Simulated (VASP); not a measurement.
A run of VASP 6.6.1 is set up as follows.

Contents of POSCAR:

```
MoSeS
1.0
    3.2501246790      0.0000000000      0.0000000000
   -1.6250623395      2.8146905375      0.0000000000
    0.0000000000      0.0000000000     30.7751202832
Mo S Se
1 1 1
Direct
    0.3333333333      0.6666666667      0.2942617359
    0.6666666667      0.3333333333      0.3436289154
    0.6666666667      0.3333333333      0.2394414193
```

INCAR.step1

```
PREC = Accurate
ENCUT = 400
EDIFF = 1E-5
ISMEAR = 0
SIGMA = 0.01
LREAL = False
LASPH = True
NELM = 120
ALGO = Normal
ISIF = 2
LWAVE = True
LDIPOL = True
IDIPOL = 3
DIPOL = 0.5 0.5 0.292
GGA = PE
NBANDS = 20
GGA_COMPAT = False
NELMDL = -8
```

File INCAR.step2:

```
PREC = Accurate
ENCUT = 400
EDIFF = 1E-6
ISMEAR = 0
SIGMA = 0.01
LREAL = False
LASPH = True
NELM = 120
ALGO = Normal
ISIF = 2
LWAVE = False
LCHARG = True
LDIPOL = True
IDIPOL = 3
DIPOL = 0.5 0.5 0.292
GGA = PE
LHFCALC = True
AEXX = 0.25
PRECFOCK = Normal
LELF = True
LVHAR = True
LVACPOTAV = True
ISTART = 1
NBANDS = 20
GGA_COMPAT = False
```

The input KPOINTS:

```
Automatic mesh
0
Gamma
  6 6 1
```

Potentials or basis: VASP PAW PBE potentials, release 64 (Mo_sv, S, Se).

The run is started by

```sh
$ cat potpaw_PBE.64/Mo_sv/POTCAR potpaw_PBE.64/S/POTCAR potpaw_PBE.64/Se/POTCAR > POTCAR
$ cp INCAR.step1 INCAR
$ mpirun -np 1 vasp_std > vasp.out
$ cp INCAR.step2 INCAR
$ mpirun -np 1 vasp_std > vasp.out
```

(1) What does it give for the largest force?

(2) What does it give for the band gap on the k mesh?

Results:

(1) 0.300 eV/Å.

(2) 2.69 eV.

Caveat: the PAW data sets were made with another functional, which shifts forces and pressure a little.

Timing: the PBE0 single point behind this (3 atoms in its input) took 22 min (wall time) on one MPI rank of AMD EPYC 7R13 (Zen 3). The host was shared with other jobs, which can slow a run.
